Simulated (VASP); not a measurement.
# CoSn2 (I4/mcm) in VASP: a series of runs

CoSn2 is run at these levels: PBEsol; tasks: single point.

Program: VASP 6.6.1. These are calculated values, not measurements. Logs are shortened: lines on timing, memory, paths and dates and some standing lists are left out, and cuts for length are marked.

## (1) The cell of the first run

Symmetry: I4/mcm, No. 140, tetragonal system. The conventional cell has a = 6.280 Å, b = 6.280 Å, c = 5.398 Å, α = 90.00°, β = 90.00°, γ = 90.00°. Within 3.6 Å of Co (site symmetry 422) lie 2 Co at 2.70 Å and 8 Sn at 2.70 Å. Within 3.6 Å of Sn (site symmetry m2m) lie 4 Co at 2.70 Å and 11 Sn at 2.95 to 3.41 Å.

## (2) Single point, PBEsol

The input, INCAR:

```
SYSTEM = CoSn2
PREC = Accurate
ENCUT = 520
EDIFF = 1E-6
ISMEAR = 0
SIGMA = 0.1
LREAL = .FALSE.
LASPH = .TRUE.
NELM = 80
ALGO = Fast
ISIF = 2
LWAVE = .FALSE.
LCHARG = .FALSE.
GGA = PS
NBANDS = 46
```

The input, KPOINTS:

```
Automatic mesh
0
G
  8 8 8
  0 0 0
```

The input, POSCAR:

```
CoSn2
1.0
   -3.1397850743      3.1397850743      2.6987583025
    3.1397850743     -3.1397850743      2.6987583025
    3.1397850743      3.1397850743     -2.6987583025
Co Sn
2 4
Direct
    0.2500000000      0.2500000000      0.0000000000
    0.7500000000      0.7500000000      0.0000000000
    0.6663276329      0.1663276329      0.8326552658
    0.1663276329      0.3336723671      0.5000000000
    0.3336723671      0.8336723671      0.1673447342
    0.8336723671      0.6663276329      0.5000000000
```

Potentials or basis: VASP PAW PBE potentials, release 64 (Co, Sn_d).

Command:

```console
> cat potpaw_PBE.64/Co/POTCAR potpaw_PBE.64/Sn_d/POTCAR > POTCAR
> mpirun -np 1 vasp_std > vasp.out
```

OUTCAR:

```text
SYSTEM = CoSn2
   PREC = Accurate
   ENCUT = 520
   EDIFF = 1E-6
   ISMEAR = 0
   LREAL = .FALSE.
   LASPH = .TRUE.
   NELM = 80
   ISIF = 2
   GGA = PS

 ion  position               nearest neighbor table
   1  0.250  0.250  0.000-   2 2.70   2 2.70   6 2.70   3 2.70   4 2.70   5 2.70   4 2.70   6 2.70
                             3 2.70   5 2.70
   2  0.750  0.750  0.000-   1 2.70   1 2.70   5 2.70   3 2.70   5 2.70   6 2.70   6 2.70   3 2.70
                             4 2.70   4 2.70
   3  0.666  0.166  0.833-   1 2.70   2 2.70   1 2.70   2 2.70   5 2.95   5 3.08   5 3.08   4 3.31
                             6 3.31   6 3.31   4 3.31   6 3.41   4 3.41   4 3.41   6 3.41
   4  0.166  0.334  0.500-   2 2.70   1 2.70   1 2.70   2 2.70   6 2.95   6 3.08   6 3.08   5 3.31
                             3 3.31   5 3.31   3 3.31   3 3.41   3 3.41   5 3.41   5 3.41
   5  0.334  0.834  0.167-   1 2.70   2 2.70   1 2.70   2 2.70   3 2.95   3 3.08   3 3.08   6 3.31
                             4 3.31   6 3.31   4 3.31   4 3.41   6 3.41   4 3.41   6 3.41
   6  0.834  0.666  0.500-   1 2.70   2 2.70   2 2.70   1 2.70   4 2.95   4 3.08   4 3.08   5 3.31
                             3 3.31   5 3.31   3 3.31   3 3.41   3 3.41   5 3.41   5 3.41

  LATTYP: Found a body centered tetragonal cell.
 ALAT       =     6.2795701486
 C/A-ratio  =     0.8595359996

  Lattice vectors:

 A1 = (  -3.1397850743,   3.1397850743,   2.6987583025)
 A2 = (   3.1397850743,  -3.1397850743,   2.6987583025)
 A3 = (   3.1397850743,   3.1397850743,  -2.6987583025)

Analysis of symmetry for initial positions (statically):
=====================================================================
 Subroutine PRICEL returns:
 Original cell was already a primitive cell.

 Routine SETGRP: Setting up the symmetry group for a
 body centered tetragonal supercell.

 Subroutine GETGRP returns: Found 16 space group operations
 (whereof  8 operations were pure point group operations)
 out of a pool of 16 trial point group operations.

The static configuration has the point symmetry C_4h.
 The point group associated with its full space group is D_4h.

Analysis of symmetry for dynamics (positions and initial velocities):
=====================================================================
 Subroutine PRICEL returns:
 Original cell was already a primitive cell.

 Routine SETGRP: Setting up the symmetry group for a
 body centered tetragonal supercell.

 Subroutine GETGRP returns: Found 16 space group operations
 (whereof  8 operations were pure point group operations)
 out of a pool of 16 trial point group operations.

The dynamic configuration has the point symmetry C_4h.
[... 114 lines left out ...]
   ISIF   =      2    stress and relaxation
   ISYM   =      2    0-nonsym 1-usesym 2-fastsym
   POTIM  = 0.5000    time-step for ionic-motion
   TEBEG  =    0.0;   TEEND  =   0.0 temperature during run
   PSTRESS=    0.0 pullay stress
   NELECT =      74.0000    total number of electrons
   NUPDOWN=      -1.0000    fix difference up-down
   EMIN   =  10.00;   EMAX   =-10.00  energy-range for DOS
   EFERMI =   0.00;   METHOD = LEGACY
   ISMEAR =     0;   SIGMA  =   0.10  broadening in eV -4-tet -1-fermi 0-gaus
   EFERMI_NEDOS =   21; number of points for ismear=-14 and -15
   IALGO  =     68    algorithm
   IMIX   =      4    mixing-type and parameters
     AMIX     =   0.40;   BMIX     =  1.00
     AMIX_MAG =   1.60;   BMIX_MAG =  1.00
  volume/ion in A,a.u.               =      17.74       119.69
  Fermi-wavevector in a.u.,A,eV,Ry     =   1.450366  2.740793 28.620673  2.103560
  Thomas-Fermi vector in A             =   2.567986
   LORBIT       =      0    0 simple, 1 ext, 2 COOP (PROOUT), +10 PAW based schemes
   GGA     = PS    functional components
   LHFCALC =     F    Hartree Fock is set to
   AEXX    =    0.0000 exact exchange contribution
   IVDW    =     0    specifies the selected vdW correction
   LEPSILON=     F    determine dielectric tensor
   LRPA    =     F    only Hartree local field effects (RPA)
 non-spin polarized calculation
 RMM-DIIS sequential band-by-band and
 Gauss-broadening in eV      SIGMA  =   0.10
  energy-cutoff  :      520.00
  volume of cell :      106.42
 maximum number of plane-waves:      2894
   NGX = 19   NGY = 19   NGZ = 19

 number of electron      73.9999994 magnetization

 Free energy of the ion-electron system (eV)
  ---------------------------------------------------
  ext. energy  EPLUGINS =         0.00000000
  ---------------------------------------------------
  free energy    TOTEN  =       -33.29829556 eV

  energy without entropy =      -33.28231170  energy(sigma->0) =      -33.29030363

 E-fermi :  10.8726     XC(G=0): -12.1040

 val. band max:       10.8511866977   @ k =   0.2500  -0.0000   0.0000
 cond. band min:      10.8820187485   @ k =  -0.2500  -0.2500   0.1250
 fundamental gap:      0.0308320508
 Fermi energy:        10.8726009178

 k-point     1 :       0.0000    0.0000    0.0000
  band No.  band energies     occupation
      1     -10.6311      2.00000
      2     -10.6007      2.00000
      3     -10.5776      2.00000
      4     -10.5747      2.00000
      5     -10.5743      2.00000
      6     -10.5743      2.00000
[... 1165 lines left out ...]
     45      15.1615      0.00000
     46      15.1615      0.00000

 [... further k-points ...]

------------------------ aborting loop because EDIFF is reached ----------------------------------------

  FORCE on cell =-STRESS in cart. coord.  units (eV):
  Direction    XX          YY          ZZ          XY          YZ          ZX
  --------------------------------------------------------------------------------------
  -------------------------------------------------------------------------------------
  Total       -0.0191003     -0.0191003      0.0072151      0.0000000     -0.0000000      0.0000000
  in kB       -0.2875583     -0.2875583      0.1086248      0.0000000     -0.0000000      0.0000000
  external PRESSURE =      -0.1554973 kB  Pullay stress =       0.0000000 kB

 VOLUME and BASIS-vectors are now :
 -----------------------------------------------------------------------------
  energy-cutoff  :      520.00
  volume of cell :      106.42
      direct lattice vectors                 reciprocal lattice vectors
    -3.139785074  3.139785074  2.698758302     0.000000000  0.159246569  0.185270389
     3.139785074 -3.139785074  2.698758302     0.159246569  0.000000000  0.185270389
     3.139785074  3.139785074 -2.698758302     0.159246569  0.159246569  0.000000000

 POSITION                                       TOTAL-FORCE (eV/Angst)
 -----------------------------------------------------------------------------------
      0.00000      0.00000      1.34938         0.000000     -0.000000      0.000000
      0.00000      0.00000      4.04814         0.000000     -0.000000      0.000000
      1.04447      4.18425      0.00000         0.003051      0.003051     -0.000000
      2.09532      1.04447      0.00000        -0.003051      0.003051     -0.000000
      2.09532     -1.04447      2.69876        -0.003051     -0.003051      0.000000
      1.04447      2.09532      2.69876         0.003051     -0.003051     -0.000000
 -----------------------------------------------------------------------------------
    total drift:                               -0.000000     -0.000000      0.000000

  FREE ENERGIE OF THE ION-ELECTRON SYSTEM (eV)
  ---------------------------------------------------
  free  energy   TOTEN  =       -33.2982955650 eV

  energy  without entropy=      -33.2823117045  energy(sigma->0) =      -33.29030363
```

OSZICAR:

```text
N       E                     dE             d eps       ncg     rms          rms(c)
DAV:   1     0.780357507865E+03    0.78036E+03   -0.34723E+04  5538   0.272E+03
DAV:   2     0.904598456338E+02   -0.68990E+03   -0.67326E+03  5428   0.663E+02
DAV:   3    -0.284385764560E+02   -0.11890E+03   -0.11541E+03  5684   0.233E+02
DAV:   4    -0.351366920299E+02   -0.66981E+01   -0.66153E+01  6212   0.611E+01
DAV:   5    -0.353225594902E+02   -0.18587E+00   -0.18571E+00  6934   0.988E+00    0.142E+01
RMM:   6    -0.428598315212E+02   -0.75373E+01   -0.43289E+01  6004   0.378E+01    0.257E+01
RMM:   7    -0.334404397277E+02    0.94194E+01   -0.12877E+01  5779   0.223E+01    0.285E+00
RMM:   8    -0.333153869731E+02    0.12505E+00   -0.95384E-01  6157   0.502E+00    0.170E+00
RMM:   9    -0.332956482835E+02    0.19739E-01   -0.22226E-01  6401   0.277E+00    0.400E-01
RMM:  10    -0.332979946261E+02   -0.23463E-02   -0.50638E-02  7346   0.152E+00    0.316E-01
RMM:  11    -0.332981202950E+02   -0.12567E-03   -0.14057E-02  8557   0.719E-01    0.178E-01
RMM:  12    -0.332983495324E+02   -0.22924E-03   -0.40887E-03  8487   0.354E-01    0.138E-01
RMM:  13    -0.332982673212E+02    0.82211E-04   -0.12410E-03  8688   0.172E-01    0.318E-02
RMM:  14    -0.332982893545E+02   -0.22033E-04   -0.39227E-04  9066   0.784E-02    0.169E-02
RMM:  15    -0.332982950395E+02   -0.56851E-05   -0.68482E-05  7564   0.356E-02    0.105E-02
RMM:  16    -0.332982964600E+02   -0.14204E-05   -0.11776E-05  6832   0.174E-02    0.825E-03
RMM:  17    -0.332982954563E+02    0.10037E-05   -0.51365E-06  5939   0.132E-02    0.927E-04
RMM:  18    -0.332982955650E+02   -0.10870E-06   -0.17686E-06  3673   0.756E-03
   1 F= -.33298296E+02 E0= -.33290304E+02  d E =-.159839E-01
```

Wall time 3.8 min (1 thread of AMD EPYC 9R45 (Zen 5), shared host); peak memory 0.36 GiB.

What came out:

```
Free energy            : -33.2983 eV
Pressure               : 0.0 GPa
Largest force          : 0.004 eV/Å
Band gap on the k mesh : zero (bands 37 and 38 overlap by 1.65 eV)
```

Forces on the atoms (eV/Å):
```
Co   0.000  0.000  0.000
Co   0.000  0.000  0.000
Sn   0.003  0.003  0.000
Sn  -0.003  0.003  0.000
Sn  -0.003 -0.003  0.000
Sn   0.003 -0.003  0.000
```

Caveat: the PAW data sets were made with another functional, which shifts forces and pressure a little; spin-orbit coupling is left out, which moves the levels of the heavy elements; the run has no spin polarisation. Spin polarisation is off, so any magnetic state and its effect on volume and gap are missing.

## (3) Single point, PBEsol

This run uses another cell than the first one, of 17.89 Å³/atom.

The input, INCAR:

```
ALGO = Fast
EDIFF = 1E-7
ENCUT = 520
GGA = PS
ISIF = 2
ISMEAR = 0
LASPH = T
LCHARG = F
LREAL = F
LWAVE = F
NBANDS = 46
NELM = 100
PREC = Accurate
SIGMA = 0.1
```

The input, KPOINTS:

```
k-points
0
Gamma
  8 8 8
```

The input, POSCAR:

```
CoSn2
1.0
   -3.1483708581      3.1483708581      2.7068707938
    3.1483708581     -3.1483708581      2.7068707938
    3.1483708581      3.1483708581     -2.7068707938
Co Sn
2 4
Direct
    0.2500000000      0.2500000000      0.0000000000
    0.7500000000      0.7500000000      0.0000000000
    0.6663980459      0.1663980459      0.8327960918
    0.1663980459      0.3336019541      0.5000000000
    0.3336019541      0.8336019541      0.1672039082
    0.8336019541      0.6663980459      0.5000000000
```

Potentials or basis: VASP PAW PBE potentials, release 64 (Co, Sn_d).

Command:

```console
> cat potpaw_PBE.64/Co/POTCAR potpaw_PBE.64/Sn_d/POTCAR > POTCAR
> mpirun -np 1 vasp_std > vasp.out
```

It took 5.1 min on 1 thread of AMD EPYC 9R45 (Zen 5), shared host; peak memory 0.36 GiB.

Results (log left out):

* Free energy: -33.2958 eV
* Pressure: -1.0 GPa
* Largest force: 0.007 eV/Å
* Band gap on the k mesh: zero (bands 37 and 38 overlap by 1.62 eV)

Forces on the atoms (eV/Å):
```
Co   0.000  0.000  0.000
Co   0.000  0.000  0.000
Sn   0.005  0.005  0.000
Sn  -0.005  0.005  0.000
Sn  -0.005 -0.005  0.000
Sn   0.005 -0.005  0.000
```

Levels at points of the mesh, in eV from the Fermi level:
```tsv
k point	band 35	band 36	band 37	band 38	band 39	band 40
(0.00, 0.00, 0.00)	-1.13	-1.06	-0.58	-0.58	0.42	0.49
(0.50, 0.00, 0.00)	-0.71	-0.71	0.22	0.22	1.95	1.95
(0.50, 0.50, 0.00)	-1.07	-0.70	-0.58	0.72	0.84	1.40
(0.50, 0.50, 0.50)	-0.69	0.23	0.27	1.65	2.67	2.71
```

Caveat: the PAW data sets were made with another functional, which shifts forces and pressure a little; spin-orbit coupling is left out, which moves the levels of the heavy elements; the run has no spin polarisation. Spin polarisation is off, so any magnetic state and its effect on volume and gap are missing.

## (4) Single point, PBEsol (uniaxial strain along c: -4.0 %, then relaxed in part)

The input, INCAR:

```
  PREC = Accurate
  ENCUT = 520
  EDIFF = 1E-6
  ISMEAR = 0
  SIGMA = 0.1
  LREAL = F
  LASPH = T
  NELM = 60
  ALGO = Fast
  ISIF = 2
  LWAVE = F
  LCHARG = T
  GGA = PS
  LELF = T
  LVHAR = T
  NBANDS = 86
```

The input, KPOINTS:

```
regular mesh
0
Gamma
  6 6 8
```

The input, POSCAR:

```
CoSn2
1.0
    6.3389490779      0.0000000000      0.0000000000
    0.0000000000      6.3389490779      0.0000000000
    0.0000000000      0.0000000000      5.1816159369
Co Sn
4 8
Direct
    0.0000000000      0.0000000000      0.2500000000
    0.0000000000      0.0000000000      0.7500000000
    0.5000000000      0.5000000000      0.7500000000
    0.5000000000      0.5000000000      0.2500000000
    0.1649504584      0.6649504584      0.0000000000
    0.3350495416      0.1649504584      0.0000000000
    0.3350495416      0.8350495416      0.5000000000
    0.1649504584      0.3350495416      0.5000000000
    0.6649504584      0.1649504584      0.5000000000
    0.8350495416      0.6649504584      0.5000000000
    0.8350495416      0.3350495416      0.0000000000
    0.6649504584      0.8350495416      0.0000000000
```

Command:

```console
> cat potpaw_PBE.64/Co/POTCAR potpaw_PBE.64/Sn_d/POTCAR > POTCAR
> mpirun -np 1 vasp_std > vasp.out
```

Run time: 16 min. Hardware: 1 thread of Oxide Virtual Turin-like, shared host; peak memory 0.69 GiB.

It converged, with:

```yaml
Free_energy: -66.3658 eV
Pressure: 2.9 GPa
Largest_force: 0.005 eV/Å
Band_gap_on_the_k_mesh: zero (bands 74 and 75 overlap by 1.28 eV)
```

Forces on the atoms (eV/Å):
```
Co   0.000  0.000  0.000
Co   0.000  0.000  0.000
Co   0.000  0.000  0.000
Co   0.000  0.000  0.000
Sn   0.004  0.004  0.000
Sn  -0.004  0.004  0.000
Sn  -0.004 -0.004  0.000
Sn   0.004 -0.004  0.000
Sn   0.004  0.004  0.000
Sn  -0.004  0.004  0.000
Sn  -0.004 -0.004  0.000
Sn   0.004 -0.004  0.000
```

Stress tensor (GPa, compression positive):
```
-0.03  0.00  0.00
 0.00 -0.03  0.00
 0.00  0.00  8.65
```

Levels at points of the mesh, in eV from the Fermi level:
```tsv
k point	band 70	band 71	band 72	band 73	band 74	band 75	band 76	band 77	band 78	band 79
(0.00, 0.00, 0.00)	-0.53	-0.53	-0.45	-0.45	0.29	0.40	0.53	0.55	0.58	0.58
(0.50, 0.00, 0.00)	-0.49	-0.49	-0.49	-0.22	-0.22	-0.18	-0.18	0.51	0.51	1.78
(0.50, 0.50, 0.00)	-1.10	-0.53	-0.53	-0.44	-0.44	0.65	0.65	0.92	0.92	1.27
(0.00, 0.00, 0.50)	-0.94	-0.93	-0.93	-0.37	-0.37	-0.37	-0.37	0.31	0.31	2.07
(0.50, 0.00, 0.50)	-0.74	-0.74	-0.74	0.17	0.17	0.17	0.17	2.18	2.18	2.18
(0.50, 0.50, 0.50)	-0.75	-0.75	-0.75	0.91	0.91	0.91	0.91	1.06	1.06	1.06
```

Caveat: the cell differs from its parent crystal (uniaxial strain along c: -4.0 %, then relaxed in part); the PAW data sets were made with another functional, which shifts forces and pressure a little; spin-orbit coupling is left out, which moves the levels of the heavy elements; the run has no spin polarisation. Spin polarisation is off, so any magnetic state and its effect on volume and gap are missing.

## (5) Single point, PBEsol (uniaxial strain along c: +2.0 %, then relaxed in part)

The input, INCAR:

```
ALGO = Fast
EDIFF = 1E-7
ENCUT = 520
GGA = PS
ISIF = 2
ISMEAR = 0
LASPH = True
LCHARG = False
LREAL = False
LWAVE = False
NBANDS = 86
NELM = 100
PREC = Accurate
SIGMA = 0.1
```

The input, KPOINTS:

```
k-points
0
Gamma
  6 6 8
```

The input, POSCAR:

```
CoSn2
1.0
    6.2495883177      0.0000000000      0.0000000000
    0.0000000000      6.2495883177      0.0000000000
    0.0000000000      0.0000000000      5.5054669329
Co Sn
4 8
Direct
    0.0000000000      0.0000000000      0.2500000000
    0.0000000000      0.0000000000      0.7500000000
    0.5000000000      0.5000000000      0.7500000000
    0.5000000000      0.5000000000      0.2500000000
    0.1669789596      0.6669789596      0.0000000000
    0.3330210404      0.1669789596      0.0000000000
    0.3330210404      0.8330210404      0.5000000000
    0.1669789596      0.3330210404      0.5000000000
    0.6669789596      0.1669789596      0.5000000000
    0.8330210404      0.6669789596      0.5000000000
    0.8330210404      0.3330210404      0.0000000000
    0.6669789596      0.8330210404      0.0000000000
```

Command:

```console
> cat potpaw_PBE.64/Co/POTCAR potpaw_PBE.64/Sn_d/POTCAR > POTCAR
> mpirun -np 1 vasp_std > vasp.out
```

Run time: 31 min. Hardware: 1 thread of Oxide Virtual Turin-like, shared host; peak memory 0.7 GiB.

It converged, with:

```
Free energy            : -66.5588 eV
Pressure               : -1.0 GPa
Largest force          : 0.005 eV/Å
Band gap on the k mesh : zero (bands 74 and 75 overlap by 1.41 eV)
```

Forces on the atoms (eV/Å):
```
Co   0.000  0.000  0.000
Co   0.000  0.000  0.000
Co   0.000  0.000  0.000
Co   0.000  0.000  0.000
Sn   0.004  0.004  0.000
Sn  -0.004  0.004  0.000
Sn  -0.004 -0.004  0.000
Sn   0.004 -0.004  0.000
Sn   0.004  0.004  0.000
Sn  -0.004  0.004  0.000
Sn  -0.004 -0.004  0.000
Sn   0.004 -0.004  0.000
```

Stress tensor (GPa, compression positive):
```
-0.01  0.00  0.00
 0.00 -0.01  0.00
 0.00  0.00 -3.11
```

Levels at points of the mesh, in eV from the Fermi level:
```tsv
k point	band 72	band 73	band 74	band 75	band 76	band 77
(0.00, 0.00, 0.00)	-0.63	-0.63	0.13	0.23	0.49	0.49
(0.50, 0.00, 0.00)	-0.68	-0.23	-0.23	-0.07	-0.07	0.39
(0.50, 0.50, 0.00)	-0.77	-0.63	-0.63	0.66	0.66	0.96
(0.00, 0.00, 0.50)	-0.68	-0.29	-0.29	-0.29	-0.29	0.44
(0.50, 0.00, 0.50)	-0.70	0.25	0.25	0.25	0.25	1.83
(0.50, 0.50, 0.50)	-0.67	1.12	1.12	1.12	1.12	1.15
```

Caveat: the cell differs from its parent crystal (uniaxial strain along c: +2.0 %, then relaxed in part); the PAW data sets were made with another functional, which shifts forces and pressure a little; spin-orbit coupling is left out, which moves the levels of the heavy elements; the run has no spin polarisation. Spin polarisation is off, so any magnetic state and its effect on volume and gap are missing.

## (6) The runs side by side

```tsv
cell	k mesh	further INCAR settings	gap on the mesh (eV)	pressure (GPa)	largest force (eV/Å)
a = 5.196 Å, angles 105.6, 105.6, 117.4°, 6 atoms, atomic positions A	8 × 8 × 8	ALGO = Fast; EDIFF = 1e-06; NBANDS = 46	none	0.0	-
a = 5.211 Å, angles 105.7, 105.7, 117.4°, 6 atoms, atomic positions A	8 × 8 × 8	ALGO = Fast; EDIFF = 1e-07; NBANDS = 46	none	-1.0	0.01
a = 6.339, b = 6.339, c = 5.182 Å, 12 atoms, atomic positions B	6 × 6 × 8	ALGO = Fast; EDIFF = 1e-06; NBANDS = 86	none	2.9	0.01
a = 6.250, b = 6.250, c = 5.505 Å, 12 atoms, atomic positions C	6 × 6 × 8	ALGO = Fast; EDIFF = 1e-07; NBANDS = 86	none	-1.0	-
```

Alike in all rows: task single point; level PBEsol; potentials or basis VASP PAW PBE potentials, release 64 (Co, Sn_d); no spin polarisation; cutoff (eV) 520; smearing gaussian 0.1 eV.

Caveats: the PAW data sets were made with another functional, which shifts forces and pressure a little; spin-orbit coupling is left out, which moves the levels of the heavy elements; the run has no spin polarisation.

Total energies depend on the potentials used, so only differences within one code and one set of settings carry meaning.
